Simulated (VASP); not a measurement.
# Ti2RuC3 (P6/mmm) in VASP: notebook, part 2 of 2

VASP 6.6.1. Earlier steps stand in the parts before.

### 4 Relaxation of cell and atoms, PBE

This run uses another cell than the first one, of 14.06 Å³/atom.

The input, INCAR:

```
PREC     = Accurate       # precision mode
ENCUT    = 600            # plane-wave cutoff, eV
EDIFF    = 1E-7           # SCF threshold, eV
ISMEAR   = 0              # smearing method
SIGMA    = 0.2            # smearing width, eV
LREAL    = F              # projectors in reciprocal space
LASPH    = T              # aspherical terms in the spheres
NELM     = 120            # most SCF steps
ALGO     = Normal         # electronic algorithm
ISIF     = 3              # what is computed and relaxed
LWAVE    = F              # write WAVECAR
LCHARG   = F              # write CHGCAR
GGA      = PE             # functional
IBRION   = 2              # ionic algorithm
NSW      = 36             # ionic steps
EDIFFG   = -0.08          # ionic threshold
GGA_COMPAT= F            
NELMIN   = 4
```

The input, KPOINTS:

```
regular mesh
0
Gamma
  4 4 3
```

The input, POSCAR:

```
Ti2RuC3
1.0
    4.3210777700      0.0000000000      0.0000000000
   -2.1605388800      3.7421631200      0.0000000000
    0.0000000000      0.0000000000      5.2160723500
Ti Ru C
2 1 3
Direct
    0.3333333300      0.6666666700      0.5000000000
    0.6666666700      0.3333333300      0.5000000000
    0.0000000000      0.0000000000      0.0000000000
    0.5000000000      0.0000000000      0.0000000000
    0.0000000000      0.5000000000      0.0000000000
    0.5000000000      0.5000000000      0.0000000000
```

Potentials or basis: VASP PAW PBE potentials, release 64 (Ti_sv, Ru_pv, C).

The run is started by

```bash
$ cat potpaw_PBE.64/Ti_sv/POTCAR potpaw_PBE.64/Ru_pv/POTCAR potpaw_PBE.64/C/POTCAR > POTCAR
$ mpirun -np 1 vasp_std > vasp.out
```

OUTCAR:

```text
PREC = Accurate
   ENCUT = 600
   EDIFF = 1E-7
   ISMEAR = 0
   LREAL = F
   LASPH = T
   NELM = 120
   ISIF = 3
   GGA = PE
   IBRION = 2
   NSW = 36
   EDIFFG = -0.08
   NELMIN = 4

 ion  position               nearest neighbor table
   1  0.333  0.667  0.500-   2 2.49   2 2.49   2 2.49
   2  0.667  0.333  0.500-   1 2.49   1 2.49   1 2.49
   3  0.000  0.000  0.000-   5 2.16   5 2.16   4 2.16   4 2.16   6 2.16   6 2.16
   4  0.500  0.000  0.000-   3 2.16   3 2.16
   5  0.000  0.500  0.000-   3 2.16   3 2.16
   6  0.500  0.500  0.000-   3 2.16   3 2.16

  LATTYP: Found a hexagonal cell.
 ALAT       =     4.3210777700
 C/A-ratio  =     1.2071229975

  Lattice vectors:

 A1 = (   4.3210777700,   0.0000000000,   0.0000000000)
 A2 = (  -2.1605388800,   3.7421631200,   0.0000000000)
 A3 = (   0.0000000000,   0.0000000000,   5.2160723500)

Analysis of symmetry for initial positions (statically):
=====================================================================
 Subroutine PRICEL returns:
 Original cell was already a primitive cell.

 Routine SETGRP: Setting up the symmetry group for a
 hexagonal supercell.

 Subroutine GETGRP returns: Found 24 space group operations
 (whereof 24 operations were pure point group operations)
 out of a pool of 24 trial point group operations.

The static configuration has the point symmetry D_6h.

Analysis of symmetry for dynamics (positions and initial velocities):
=====================================================================
 Subroutine PRICEL returns:
 Original cell was already a primitive cell.

 Routine SETGRP: Setting up the symmetry group for a
 hexagonal supercell.

 Subroutine GETGRP returns: Found 24 space group operations
 (whereof 24 operations were pure point group operations)
 out of a pool of 24 trial point group operations.

The dynamic configuration has the point symmetry D_6h.

 Subroutine INISYM returns: Found 24 space group operations
[... 122 lines left out ...]
  energy-cutoff  :      600.00
  volume of cell :       84.34
 maximum number of plane-waves:      2841
 NGX is ok and might be reduce to    36

--------------------------------------- Ionic step        1  -------------------------------------------

 number of electron      49.9999998 magnetization

 Free energy of the ion-electron system (eV)
  ---------------------------------------------------
  ext. energy  EPLUGINS =         0.00000000
  ---------------------------------------------------
  free energy    TOTEN  =       -41.24422145 eV

  energy without entropy =      -41.09428760  energy(sigma->0) =      -41.16925453

------------------------ aborting loop because EDIFF is reached ----------------------------------------

  FORCE on cell =-STRESS in cart. coord.  units (eV):
  Direction    XX          YY          ZZ          XY          YZ          ZX
  --------------------------------------------------------------------------------------
  -------------------------------------------------------------------------------------
  Total       -4.2115959     -4.2115959    -23.8404293     -0.0000000     -0.0000000      0.0000000
  in kB      -80.0016371    -80.0016371   -452.8623867     -0.0000001     -0.0000000      0.0000000
  external PRESSURE =    -204.2885536 kB  Pullay stress =       0.0000000 kB
[... 101 lines left out ...]
  FREE ENERGIE OF THE ION-ELECTRON SYSTEM (eV)
  ---------------------------------------------------
  free  energy   TOTEN  =        -0.9413950950 eV

  energy  without entropy=       -0.8986278564  energy(sigma->0) =       -0.92001148

 E-fermi :  10.3394     XC(G=0): -13.0543

 val. band max:       10.3377834562   @ k =   0.2500   0.2500   0.3333
 cond. band min:      10.4410700865   @ k =   0.5000  -0.0000   0.3333
 fundamental gap:      0.1032866304
 Fermi energy:        10.3393916870

 k-point     1 :       0.0000    0.0000    0.0000
  band No.  band energies     occupation
      1     -46.1416      2.00000
      2     -45.9603      2.00000
      3     -32.4413      2.00000
      4     -32.4413      2.00000
      5     -32.0265      2.00000
      6     -22.6823      2.00000
[... 253 lines left out ...]
     29      12.3998      0.00000
     30      13.1271      0.00000

[... ionic steps 4 to 12 ...]

--------------------------------------- Ionic step       13  -------------------------------------------

 number of electron      50.0000015 magnetization

------------------------ aborting loop because EDIFF is reached ----------------------------------------
[... 75 lines left out ...]
--------------------------------------- Ionic step       15  -------------------------------------------

 number of electron      49.9999998 magnetization

 Free energy of the ion-electron system (eV)
  ---------------------------------------------------
  ext. energy  EPLUGINS =         0.00000000
  ---------------------------------------------------
  free energy    TOTEN  =       -50.53383432 eV

  energy without entropy =      -50.40384459  energy(sigma->0) =      -50.46883946

 E-fermi :   9.3460     XC(G=0): -12.7696

 val. band max:        9.3264185525   @ k =   0.5000  -0.0000   0.3333
 cond. band min:       9.3933302202   @ k =   0.5000  -0.0000   0.3333
 fundamental gap:      0.0669116676
 Fermi energy:         9.3459793291

 k-point     1 :       0.0000    0.0000    0.0000
  band No.  band energies     occupation
      1     -46.8377      2.00000
      2     -46.7270      2.00000
      3     -33.1439      2.00000
      4     -33.1439      2.00000
      5     -32.8070      2.00000
      6     -23.3380      2.00000
[... 286 lines left out ...]
  FREE ENERGIE OF THE ION-ELECTRON SYSTEM (eV)
  ---------------------------------------------------
  free  energy   TOTEN  =       -50.5338343207 eV

  energy  without entropy=      -50.4038445948  energy(sigma->0) =      -50.46883946

 reached required accuracy - stopping structural energy minimisation
```

CONTCAR:

```text
Ti2RuC3
   1.00000000000000
     4.8178771461371239    0.0000000005917615    0.0000000000000000
    -2.4089385669812260    4.1724039998477220    0.0000000000000000
    -0.0000000000000000   -0.0000000000000000    3.1489683310607841
  Ti              Ru              C
     2     1     3
Direct
     0.3333333300000021    0.6666666699999979    0.5000000000000000
     0.6666666699999979    0.3333333300000021    0.5000000000000000
     0.0000000000000000    1.0000000000000000    0.0000000000000000
     0.5000000000000000    1.0000000000000000    0.0000000000000000
     0.0000000000000000    0.5000000000000000    0.0000000000000000
     0.5000000000000000    0.5000000000000000    0.0000000000000000

  0.00000000E+00  0.00000000E+00  0.00000000E+00
  0.00000000E+00  0.00000000E+00  0.00000000E+00
  0.00000000E+00  0.00000000E+00  0.00000000E+00
  0.00000000E+00  0.00000000E+00  0.00000000E+00
  0.00000000E+00  0.00000000E+00  0.00000000E+00
  0.00000000E+00  0.00000000E+00  0.00000000E+00
```

It took 7.6 min on 1 thread of Intel Xeon (Emerald Rapids), shared host; peak memory 0.26 GiB.

What came out:

* Free energy: -50.5338 eV
* Relaxed volume: 10.55 Å³/atom
* Relaxed cell: a = 4.818 Å, b = 4.818 Å, c = 3.149 Å, α = 90.00°, β = 90.00°, γ = 120.00°
* Space group after relaxing (to 0.1 Å): P6/mmm (No. 191)
* Pressure after relaxing: 1.0 GPa
* Band gap on the k mesh: zero (bands 25 and 26 overlap by 0.83 eV)

Final structure:
```
Ti Ru C
1.0
     4.81788    0.00000    0.00000
    -2.40894    4.17240    0.00000
     0.00000    0.00000    3.14897
Ti Ru C
2 1 3
Direct
  0.33333 0.66667 0.50000
  0.66667 0.33333 0.50000
  0.00000 0.00000 0.00000
  0.50000 0.00000 0.00000
  0.00000 0.50000 0.00000
  0.50000 0.50000 0.00000
```

Caveat: the k points lie up to 0.67 Å⁻¹ apart in the final cell, too coarse for converged energies and pressures of a metal; the volume moved by over 15 % at a fixed basis, so the end points are rough.

### 5 Summary

| task | cell | k mesh | gap on the mesh (eV) | pressure (GPa) |
| --- | --- | --- | --- | --- |
| single point | a = 5.112, b = 5.112, c = 2.975 Å, angles 90.0, 90.0, 120.0°, 6 atoms, atomic positions A | 4 × 4 × 6 | none | -0.4 |
| single point | a = 4.059, b = 4.059, c = 6.497 Å, angles 90.0, 90.0, 120.0°, 6 atoms, atomic positions B | 5 × 5 × 2 | none | 0.1 |
| relaxation of cell and atoms | relaxed from a = 4.321, b = 4.321, c = 5.216 Å, angles 90.0, 90.0, 120.0°, 6 atoms, atomic positions C | 4 × 4 × 3 | none | 1.0 |

Alike in all rows: level PBE; potentials or basis VASP PAW PBE potentials, release 64 (Ti_sv, Ru_pv, C); no spin polarisation; cutoff (eV) 600; smearing gaussian 0.2 eV.

Caveats: some runs use coarse meshes; the volume moved by over 15 % at a fixed basis, so the end points are rough (at least some runs).

Total energies depend on the potentials used, so only differences within one code and one set of settings carry meaning.

The gap in the log of VASP goes by the Fermi energy; the results here count the filled bands.